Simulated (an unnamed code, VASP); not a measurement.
**Cd in VASP and in the unnamed code**

```
CELL_PARAMETERS angstrom
-3.51278 3.51278 3.51278
3.51278 -3.51278 3.51278
3.51278 3.51278 -3.51278
ATOMIC_POSITIONS crystal
Cd 0.00000 0.30509 0.30509
Cd 0.00000 0.69491 0.69491
Cd 0.30509 0.00000 0.30509
Cd 0.69491 0.00000 0.69491
Cd 0.30509 0.30509 0.00000
Cd 0.69491 0.69491 0.00000
```

Alike in both runs: task relaxation of cell and atoms; functional PBE; k mesh 8 × 8 × 8; occupations gaussian, width 0.1 eV; no spin polarisation.

|  | VASP | unnamed code |
| --- | --- | --- |
| version | VASP 6.6.1 | unnamed code |
| potentials or method | VASP PAW PBE potentials, release 64 (Cd) | scalar-relativistic, plane waves, PAW |
| plane-wave cutoff (eV) | 600 | 420 |
| valence electrons in the cell | 72 | 120 |

```tsv
	VASP	unnamed code	unnamed code less VASP
gap on the k mesh at the Fermi level, each at its own relaxed structure (eV)	none	none	-
relaxed volume (Å³/atom)	29.25	29.08	-0.172
relaxed length of the cell vector where the two differ most in proportion (Å)	6.109	6.097	-0.0120
```

A gap of «none» marks a metal or a gap that the smearing closes. VASP's potentials hold 72 valence electrons a cell and the unnamed code's 120, so a difference there can come from the potentials and not from the codes.

Cost of the runs:

|  | VASP | unnamed code |
| --- | --- | --- |
| wall time | not given | 104 s |
| run on | 1 core | 1 thread |
| processor | virtual AMD Turin | Arm Neoverse N1 |
| launch command | `mpirun -np 1 vasp_std > vasp.out` | `dft run input.yaml --threads 1 --pin off --max-ram 2560MiB --backend cpu --events-out ev --progress --plain --runs-dir out` |

Each run was timed once on a host shared with other jobs, which can slow it. The unnamed code's time covers its whole relaxation, of 3 steps. The unnamed code was a development build.
